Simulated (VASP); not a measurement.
# Hf8Si7O32 (a cell with a defect) in VASP: further runs, part 3 of 3

VASP 6.6.1.

## (5) Single point, PBE, collinear spin (atoms taken out, then relaxed in part)

File INCAR:

```
ALGO = Normal
EDIFF = 1E-7
ENCUT = 520
GGA = PE
ISIF = 2
ISMEAR = 0
ISPIN = 2
LASPH = T
LCHARG = F
LMAXMIX = 4
LORBIT = 11
LREAL = Auto
LUSENCCL = F
LWAVE = F
MAGMOM = 0 0 0 0 0 0 0 0 0 0 0 0 0 0 0 0 0 0 0 0.25 0 0 0 0 0 0 0 0.25 0 0 0 0.25 0 0 0 0 0 0 0 0.25 0 0 0 0 0 0 0
NBANDS = 183
NELECT = 301.0
NELM = 150
PREC = Accurate
SIGMA = 0.01
```

File KPOINTS:

```
Automatic mesh
0
Gamma
  2 2 2
  0.5 0.5 0.5
```

File POSCAR:

```
Hf8Si7O32
1.0
    0.0000000000      6.6454904175     -6.0144475520
   -6.6454904175      0.0000000000      6.0144475520
    6.6454904175      0.0000000000      6.0144475520
Hf Si O
8 7 32
Direct
    0.5000000000      0.3750000000      0.3750000000
    0.0000000000      0.1199518467      0.6199518467
    0.5000000000      0.8750000000      0.8750000000
    0.0000000000      0.6300481533      0.1300481533
    0.5013702639      0.2498993476      0.7498993476
    0.0000000000      0.0014709163      0.0001006524
    0.4986297361      0.7485290837      0.2485290837
    0.0000000000      0.5001006524      0.5014709163
    0.5000000000      0.6250000000      0.6250000000
    1.0000000000      0.3750000000      0.8750000000
    0.5000000000      0.1250000000      0.1250000000
    0.4966689037     -0.0014127600      0.4985872400
    0.0000000000      0.7514127600      0.7480816638
    0.5033310962      0.5019183362      0.0019183362
    0.0000000000      0.2480816638      0.2514127600
    0.3191113280      0.8166875835      0.3166875835
    0.8154173767      0.5684723592      0.5661016493
    0.3142445421      0.3198548503      0.8198548503
    0.8154173767      0.0661016493      0.0684723592
    0.0000000000      0.6728553673      0.3652714722
    0.5036649903      0.4445096038      0.6277351122
    0.0000000000      0.1932569645      0.8783188978
    0.4963350097      0.9408446135      0.1240701219
    0.1845826233      0.2506842726      0.2530549825
    0.6857554579      0.0056103082      0.5056103082
    0.1845826233      0.7530549825      0.7506842726
    0.6808886720      0.4975762555     -0.0024237445
    0.0000000000      0.8652714722      0.1728553673
    0.4963350097      0.6240701219      0.4408446135
    1.0000000000      0.3783188978      0.6932569645
    0.5036649903      0.1277351122      0.9445096038
    0.1924161049      0.0771446327      0.5771446327
    0.6832255084      0.8091553865      0.8054903962
    0.1850619333      0.5567430355      0.0567430355
    0.6832255084      0.3054903962      0.3091553865
    1.0000000000      0.2524237445      0.4333124165
    0.4976292902      0.9969450175      0.6815276408
    1.0000000000      0.7443896918      0.9301451497
    0.5023707098      0.4993157274      0.1838983507
    0.8075838951      0.8847285278      0.3847285278
    0.3167744916      0.6222648878      0.6259298781
    0.8149380667      0.3716811022      0.8716811022
    0.3167744916      0.1259298781      0.1222648878
    0.4976292902      0.1815276408      0.4969450175
    0.0000000000      0.9333124165      0.7524237445
    0.5023707098      0.6838983507      0.9993157274
    0.0000000000      0.4301451497      0.2443896918
```

Run with:

```console
$ cat potpaw_PBE.64/Hf_pv/POTCAR potpaw_PBE.64/Si/POTCAR potpaw_PBE.64/O/POTCAR > POTCAR
$ mpirun -np 1 vasp_std > vasp.out
```

Run time: 4.5 min. Hardware: 1 × NVIDIA H100 80GB with 1 thread of AMD EPYC 7R13 (Zen 3), shared host; peak memory 1.9 GiB.

The run converged. Its results:

```yaml
Free_energy: -411.6940 eV
Largest_force: 0.193 eV/Å
Net_moment: 3.00 μB per cell
Site_moments: Hf -0.00, -0.01, +0.01 (each value once); Si +0.00, +0.01 (each value once); O +0.00, +0.01, +0.07, +0.52 (each value once) μB
Valence_electrons_inside_the_program's_atomic_spheres: Hf 8.19, 8.27, 8.25 (each value once); Si 1.67, 1.68 (each value once); O 5.17, 5.16, 5.14, 4.93 (each value once)
```

Forces in eV/Å, atoms in the order of the input:
```
Hf   0.000  0.000  0.000
Hf   0.000  0.000 -0.051
Hf   0.000  0.000  0.000
Hf   0.000  0.000  0.051
Hf   0.000  0.040  0.002
Hf  -0.040  0.000 -0.002
Hf   0.000 -0.040  0.002
Hf   0.040  0.000 -0.002
Si   0.000  0.000  0.000
Si   0.000  0.000  0.000
Si   0.000  0.000  0.000
Si   0.000 -0.016  0.015
Si  -0.016  0.000 -0.015
Si   0.000  0.016  0.015
Si   0.016  0.000 -0.015
O    0.000 -0.121 -0.138
O    0.001 -0.133 -0.140
O    0.000 -0.132 -0.129
O   -0.001 -0.133 -0.140
O    0.044  0.000 -0.110
O    0.126 -0.006 -0.137
O    0.140  0.000 -0.122
O    0.126  0.006 -0.137
O   -0.001  0.133 -0.140
O    0.000  0.132 -0.129
O    0.001  0.133 -0.140
O    0.000  0.121 -0.138
O   -0.044  0.000 -0.110
O   -0.126  0.006 -0.137
O   -0.140  0.000 -0.122
O   -0.126 -0.006 -0.137
O    0.000  0.044  0.110
O    0.006  0.126  0.137
O    0.000  0.140  0.122
O   -0.006  0.126  0.137
O    0.121  0.000  0.138
O    0.133  0.001  0.140
O    0.132  0.000  0.129
O    0.133 -0.001  0.140
O    0.000 -0.044  0.110
O   -0.006 -0.126  0.137
O    0.000 -0.140  0.122
O    0.006 -0.126  0.137
O   -0.133  0.001  0.140
O   -0.121  0.000  0.138
O   -0.133 -0.001  0.140
O   -0.132  0.000  0.129
```

Levels at points of the mesh, in eV from the Fermi level:
Spin up:
```
           k point  band 149  band 150  band 151  band 152  band 153  band 154  band 155  band 156
(0.25, 0.25, 0.25)     -0.60     -0.60     -0.55     -0.51      5.07      5.07      5.24      5.24
```
Spin down:
```
           k point  band 145  band 146  band 147  band 148  band 149  band 150  band 151  band 152  band 153  band 154
(0.25, 0.25, 0.25)     -0.44     -0.44     -0.32     -0.24     -0.22      0.39      0.41      0.41      5.08      5.08
```

Caveat: the cell carries a net charge on a neutralising background, which shifts energy and pressure; the cell differs from its parent crystal (atoms taken out, then relaxed in part); the cell is charged against a uniform background, so pressure and absolute levels hang on convention; spin-orbit coupling is left out, which moves the levels of the heavy elements.

## (6) Single point, PBE, collinear spin (atoms taken out, then relaxed in part)

File INCAR:

```
  PREC = Accurate
  ENCUT = 520
  EDIFF = 1E-7
  ISMEAR = 0
  SIGMA = 0.01
  LREAL = Auto
  LASPH = T
  NELM = 150
  ALGO = Normal
  ISIF = 2
  LWAVE = F
  LCHARG = F
  ISPIN = 2
  MAGMOM = 0 0 0 0 0 0 0 0 0 0 0 0 0 0 0 0 0 0 0 0.5 0 0 0 0 0 0 0 0.5 0 0 0 0.5 0 0 0 0 0 0 0 0.5 0 0 0 0 0 0 0
  LORBIT = 11
  LMAXMIX = 4
  GGA = PE
  NELECT = 302.0
  NBANDS = 183
  LUSENCCL = F
```

KPOINTS is that of step 5.

File POSCAR:

```
Hf8Si7O32
1.0
    0.0000000000      6.6454904175     -6.0144475520
   -6.6454904175      0.0000000000      6.0144475520
    6.6454904175      0.0000000000      6.0144475520
Hf Si O
8 7 32
Direct
    0.5000000000      0.3750000000      0.3750000000
    0.0000000000      0.1160011631      0.6160011631
    0.5000000000      0.8750000000      0.8750000000
    0.0000000000      0.6339988369      0.1339988369
    0.4958670267      0.2494953401      0.7494953401
    0.0000000000     -0.0036283134      0.0005046599
    0.5041329733      0.7536283134      0.2536283134
    0.0000000000      0.5005046599      0.4963716866
    0.5000000000      0.6250000000      0.6250000000
    1.0000000000      0.3750000000      0.8750000000
    0.5000000000      0.1250000000      0.1250000000
    0.4964629387      0.0002954769      0.5002954769
    0.0000000000      0.7497045231      0.7461674618
    0.5035370613      0.5038325382      0.0038325382
    0.0000000000      0.2461674618      0.2497045231
    0.3190281532      0.8183633773      0.3183633773
    0.8144272883      0.5676828021      0.5642188743
    0.3153487849      0.3228647169      0.8228647169
    0.8144272883      0.0642188743      0.0676828021
    0.0000000000      0.6724128618      0.3682761356
    0.5039528566      0.4452602486      0.6280015488
    0.0000000000      0.1926820422      0.8787002046
    0.4960471434      0.9413073919      0.1240486922
    0.1855727117      0.2497915861      0.2532555139
    0.6846512151      0.0075159320      0.5075159320
    0.1855727117      0.7532555139      0.7497915861
    0.6809718468      0.4993352241     -0.0006647759
    0.0000000000      0.8682761356      0.1724128618
    0.4960471434      0.6240486922      0.4413073919
    1.0000000000      0.3787002046      0.6926820422
    0.5039528566      0.1280015488      0.9452602486
    0.1958632738      0.0775871382      0.5775871382
    0.6827413002      0.8086926081      0.8047397514
    0.1860181624      0.5573179578      0.0573179578
    0.6827413002      0.3047397514      0.3086926081
    1.0000000000      0.2506647759      0.4316366227
    0.4965360722      0.9967444861      0.6823171979
    1.0000000000      0.7424840680      0.9271352831
    0.5034639278      0.5002084139      0.1857811257
    0.8041367262      0.8817238644      0.3817238644
    0.3172586998      0.6219984512      0.6259513078
    0.8139818376      0.3712997954      0.8712997954
    0.3172586998      0.1259513078      0.1219984512
    0.4965360722      0.1823171979      0.4967444861
    0.0000000000      0.9316366227      0.7506647759
    0.5034639278      0.6857811257      1.0002084139
    0.0000000000      0.4271352831      0.2424840680
```

Potentials or basis: VASP PAW PBE potentials, release 64 (Hf_pv, Si, O).

Run with:

```console
$ cat potpaw_PBE.64/Hf_pv/POTCAR potpaw_PBE.64/Si/POTCAR potpaw_PBE.64/O/POTCAR > POTCAR
$ mpirun -np 1 vasp_std > vasp.out
```

OUTCAR:

```text
PREC = Accurate
   ENCUT = 520
   EDIFF = 1E-7
   ISMEAR = 0
   LREAL = Auto
   LASPH = T
   NELM = 150
   ISIF = 2
   ISPIN = 2
   LORBIT = 11
   GGA = PE
   NELECT = 302.0

 ion  position               nearest neighbor table
   1  0.500  0.375  0.375-  39 2.13  44 2.13  17 2.13  24 2.13  35 2.27  29 2.27  43 2.27  21 2.27
                             9 3.01  11 3.01   7 3.66   8 3.66   5 3.66   6 3.66
   2  0.000  0.116  0.616-  32 2.09  40 2.09  36 2.14  45 2.14  18 2.18  25 2.18  22 2.39  30 2.39
                            10 3.12   7 3.57   5 3.57   8 3.71   6 3.71
   3  0.500  0.875  0.875-  37 2.13  46 2.13  19 2.13  26 2.13  33 2.27  23 2.27  41 2.27  31 2.27
                             9 3.01  11 3.01   6 3.66   7 3.66   5 3.66   8 3.66
   4  0.000  0.634  0.134-  20 2.09  28 2.09  27 2.14  16 2.14  38 2.18  47 2.18  42 2.39  34 2.39
                            10 3.12   8 3.57   6 3.57   7 3.71   5 3.71
   5  0.496  0.249  0.749-  32 2.01  31 2.15  21 2.15  42 2.16  27 2.26  37 2.29  44 2.29  18 2.31
                            12 3.00  14 3.01   2 3.57   1 3.66   3 3.66   4 3.71
   6  0.000  0.996  0.001-  28 2.01  33 2.15  43 2.15  22 2.16  45 2.26  19 2.29  24 2.29  38 2.31
                            15 3.00  13 3.01   4 3.57   1 3.66   3 3.66   2 3.71
   7  0.504  0.754  0.254-  40 2.01  29 2.15  23 2.15  34 2.16  16 2.26  39 2.29  46 2.29  25 2.31
                            14 3.00  12 3.01   2 3.57   1 3.66   3 3.66   4 3.71
   8  0.000  0.501  0.496-  20 2.01  35 2.15  41 2.15  30 2.16  36 2.26  17 2.29  26 2.29  47 2.31
                            13 3.00  15 3.01   4 3.57   3 3.66   1 3.66   2 3.71
   9  0.500  0.625  0.625-  21 1.63  41 1.63  33 1.63  29 1.63   1 3.01   3 3.01
  10  0.000  0.375  0.875-  34 1.64  42 1.64  22 1.64  30 1.64   2 3.12   4 3.12
  11  0.500  0.125  0.125-  31 1.63  43 1.63  35 1.63  23 1.63   1 3.01   3 3.01
  12  0.496  0.000  0.500-  16 1.63  25 1.63  37 1.63  44 1.63   5 3.00   7 3.01
  13  0.000  0.750  0.746-  45 1.63  38 1.63  26 1.63  17 1.63   8 3.00   6 3.01
  14  0.504  0.504  0.004-  27 1.63  18 1.63  39 1.63  46 1.63   7 3.00   5 3.01
  15  0.000  0.246  0.250-  36 1.63  47 1.63  24 1.63  19 1.63   6 3.00   8 3.01
  16  0.319  0.818  0.318-  12 1.63   4 2.14   7 2.26
  17  0.814  0.568  0.564-  13 1.63   1 2.13   8 2.29
[... 16 lines left out ...]
  34  0.186  0.557  0.057-  10 1.64   7 2.16   4 2.39
  35  0.683  0.305  0.309-  11 1.63   8 2.15   1 2.27
  36  0.000  0.251  0.432-  15 1.63   2 2.14   8 2.26
[... 1288 lines left out ...]
    163       8.8942      0.00000
 [bands above 163 left out]

------------------------ aborting loop because EDIFF is reached ----------------------------------------

  FORCE on cell =-STRESS in cart. coord.  units (eV):
  Direction    XX          YY          ZZ          XY          YZ          ZX
  --------------------------------------------------------------------------------------
  -------------------------------------------------------------------------------------
  Total       18.6126629     18.6126629     17.1001723      0.0000000      0.0000000     -0.0000000
  in kB       56.1357182     56.1357182     51.5740527      0.0000000      0.0000000     -0.0000000
  external PRESSURE =      54.6151630 kB  Pullay stress =       0.0000000 kB

 VOLUME and BASIS-vectors are now :
 -----------------------------------------------------------------------------
  energy-cutoff  :      520.00
  volume of cell :      531.23
      direct lattice vectors                 reciprocal lattice vectors
     0.000000000  6.645490417 -6.014447552     0.000000000  0.150477984 -0.000000000
    -6.645490417  0.000000000  6.014447552    -0.075238992  0.075238992  0.083133155
     6.645490417  0.000000000  6.014447552     0.075238992  0.075238992  0.083133155

 POSITION                                       TOTAL-FORCE (eV/Angst)
 -----------------------------------------------------------------------------------
      0.00000      3.32275      1.50361         0.000000      0.000000     -0.000000
      3.32275      0.00000      4.40259         0.000000      0.000000     -0.071920
      0.00000      3.32275      7.51806        -0.000000      0.000000     -0.000000
     -3.32275      0.00000      4.61908         0.000000      0.000000      0.071920
      3.32275      3.29528      3.02601         0.000000      0.011044      0.001918
     -6.61802      0.00000      5.99566        -0.011044      0.000000     -0.001918
[... 39 lines left out ...]
     -4.55597      3.34576      1.09779        -0.140141     -0.007055      0.126859
     -1.22710      0.00000      4.02739        -0.129651      0.000000      0.129693
 -----------------------------------------------------------------------------------
    total drift:                                0.000001     -0.000008     -0.000004

  FREE ENERGIE OF THE ION-ELECTRON SYSTEM (eV)
  ---------------------------------------------------
  free  energy   TOTEN  =      -408.3585271974 eV

  energy  without entropy=     -408.3585267592  energy(sigma->0) =     -408.35852698

 total charge

# of ion       s       p       d       tot
------------------------------------------
    1        0.286   6.574   1.364   8.224
    2        0.292   6.578   1.393   8.263
    3        0.286   6.574   1.364   8.224
    4        0.292   6.578   1.393   8.263
    5        0.294   6.588   1.421   8.303
    6        0.294   6.588   1.421   8.303
[... 39 lines left out ...]
   46        1.556   3.614   0.000   5.170
   47        1.559   3.598   0.000   5.157
--------------------------------------------------
tot         56.940 174.488  11.199 242.628

 magnetization (x)

# of ion       s       p       d       tot
------------------------------------------
    1       -0.000  -0.000  -0.001  -0.001
    2        0.001   0.003  -0.011  -0.007
    3       -0.000  -0.000  -0.001  -0.001
    4        0.001   0.003  -0.011  -0.007
    5        0.000   0.005  -0.001   0.005
    6        0.000   0.005  -0.001   0.005
[... 39 lines left out ...]
   46        0.000   0.007   0.000   0.007
   47        0.003   0.039   0.000   0.042
--------------------------------------------------
tot          0.051   1.680  -0.026   1.705
```

OSZICAR:

```text
N       E                     dE             d eps       ncg     rms          rms(c)
DAV:   1     0.207060577783E+04    0.20706E+04   -0.16873E+05  2196   0.161E+03
DAV:   2    -0.317372224344E+03   -0.23880E+04   -0.23204E+04  2654   0.408E+02
DAV:   3    -0.471711299900E+03   -0.15434E+03   -0.15315E+03  2552   0.998E+01
DAV:   4    -0.474722019736E+03   -0.30107E+01   -0.30002E+01  2592   0.146E+01
DAV:   5    -0.474792905110E+03   -0.70885E-01   -0.70757E-01  2552   0.207E+00    0.144E+02
DAV:   6    -0.408071193830E+03    0.66722E+02   -0.31605E+02  2616   0.401E+01    0.118E+02
DAV:   7    -0.408332927020E+03   -0.26173E+00   -0.18856E+01  2592   0.105E+01    0.758E+01
DAV:   8    -0.408344795177E+03   -0.11868E-01   -0.23854E+00  2552   0.470E+00    0.180E+01
DAV:   9    -0.408327400629E+03    0.17395E-01   -0.94598E-01  2488   0.279E+00    0.420E+00
DAV:  10    -0.408356646731E+03   -0.29246E-01   -0.47940E-02  2568   0.663E-01    0.221E+00
DAV:  11    -0.408357609937E+03   -0.96321E-03   -0.96354E-03  2528   0.277E-01    0.436E-01
DAV:  12    -0.408358179726E+03   -0.56979E-03   -0.13036E-03  2544   0.110E-01    0.175E-01
DAV:  13    -0.408358419898E+03   -0.24017E-03   -0.26348E-04  2560   0.497E-02    0.113E-01
DAV:  14    -0.408358508317E+03   -0.88419E-04   -0.73193E-05  2488   0.248E-02    0.224E-02
DAV:  15    -0.408358524285E+03   -0.15968E-04   -0.18027E-05  2744   0.119E-02    0.238E-02
DAV:  16    -0.408358526479E+03   -0.21937E-05   -0.28699E-06  2496   0.533E-03    0.176E-02
DAV:  17    -0.408358527154E+03   -0.67535E-06   -0.16494E-06  2344   0.351E-03    0.677E-03
DAV:  18    -0.408358527197E+03   -0.43177E-07   -0.19868E-07  1656   0.151E-03
   1 F= -.40835853E+03 E0= -.40835853E+03  d E =-.438245E-06  mag=     2.0000
```

stdout:

```text
Offloading initialized ...    1 GPUs detected
 POSCAR found type information on POSCAR HfSiO
 POSCAR found :  3 types and      47 ions
 scaLAPACK will be used selectively (only on CPU)
 LDA part: xc-table for (Slater+PW92), standard interpolation
 POSCAR, INCAR and KPOINTS ok, starting setup
 FFT: planning ... GRIDC
 FFT: planning ... GRID_SOFT
 FFT: planning ... GRID
 WAVECAR not read
 entering main loop
 the old and the new charge density differ
 old charge density:   300.00000 new  302.00000
    0.144E+02
```

It took 4.2 min on 1 × NVIDIA H100 80GB with 1 thread of AMD EPYC 7R13 (Zen 3), shared host; peak memory 1.9 GiB.

Results:

```yaml
Free_energy: -408.3585 eV
Largest_force: 0.189 eV/Å
Net_moment: 2.00 μB per cell
Site_moments: Hf -0.00, -0.01, +0.01 (each value once); Si +0.00; O +0.00, +0.01, +0.04, +0.35 (each value once) μB
Valence_electrons_inside_the_program's_atomic_spheres: Hf 8.22, 8.26, 8.30 (each value once); Si 1.69, 1.67, 1.68 (each value once); O 5.18, 5.17, 5.16, 4.98 (each value once)
```

Forces on the atoms (eV/Å):
```
Hf   0.000  0.000  0.000
Hf   0.000  0.000 -0.072
Hf   0.000  0.000  0.000
Hf   0.000  0.000  0.072
Hf   0.000  0.011  0.002
Hf  -0.011  0.000 -0.002
Hf   0.000 -0.011  0.002
Hf   0.011  0.000 -0.002
Si   0.000  0.000  0.000
Si   0.000  0.000  0.000
Si   0.000  0.000  0.000
Si   0.000 -0.007  0.008
Si  -0.007  0.000 -0.008
Si   0.000  0.007  0.008
Si   0.007  0.000 -0.008
O    0.000 -0.123 -0.132
O    0.007 -0.140 -0.127
O    0.000 -0.130 -0.130
O   -0.007 -0.140 -0.127
O    0.049  0.000 -0.126
O    0.128 -0.003 -0.133
O    0.124  0.000 -0.104
O    0.128  0.003 -0.133
O   -0.007  0.140 -0.127
O    0.000  0.130 -0.130
O    0.007  0.140 -0.127
O    0.000  0.123 -0.132
O   -0.049  0.000 -0.126
O   -0.128  0.003 -0.133
O   -0.124  0.000 -0.104
O   -0.128 -0.003 -0.133
O    0.000  0.049  0.126
O    0.003  0.128  0.133
O    0.000  0.124  0.104
O   -0.003  0.128  0.133
O    0.123  0.000  0.132
O    0.140  0.007  0.127
O    0.130  0.000  0.130
O    0.140 -0.007  0.127
O    0.000 -0.049  0.126
O   -0.003 -0.128  0.133
O    0.000 -0.124  0.104
O    0.003 -0.128  0.133
O   -0.140  0.007  0.127
O   -0.123  0.000  0.132
O   -0.140 -0.007  0.127
O   -0.130  0.000  0.130
```

Levels at points of the mesh, in eV from the Fermi level:
Spin up:
| k point | band 150 | band 151 | band 152 | band 153 | band 154 | band 155 |
| --- | --- | --- | --- | --- | --- | --- |
| (0.25, 0.25, 0.25) | -0.74 | -0.69 | -0.65 | 4.67 | 4.67 | 4.91 |
Spin down:
```
           k point  band 147  band 148  band 149  band 150  band 151  band 152
(0.25, 0.25, 0.25)     -0.61     -0.46     -0.45      0.05      0.05      0.06
```

Caveat: the k points lie up to 0.42 Å⁻¹ apart; the cell carries a net charge on a neutralising background, which shifts energy and pressure; the cell differs from its parent crystal (atoms taken out, then relaxed in part); the cell is charged against a uniform background, so pressure and absolute levels hang on convention; spin-orbit coupling is left out, which moves the levels of the heavy elements.
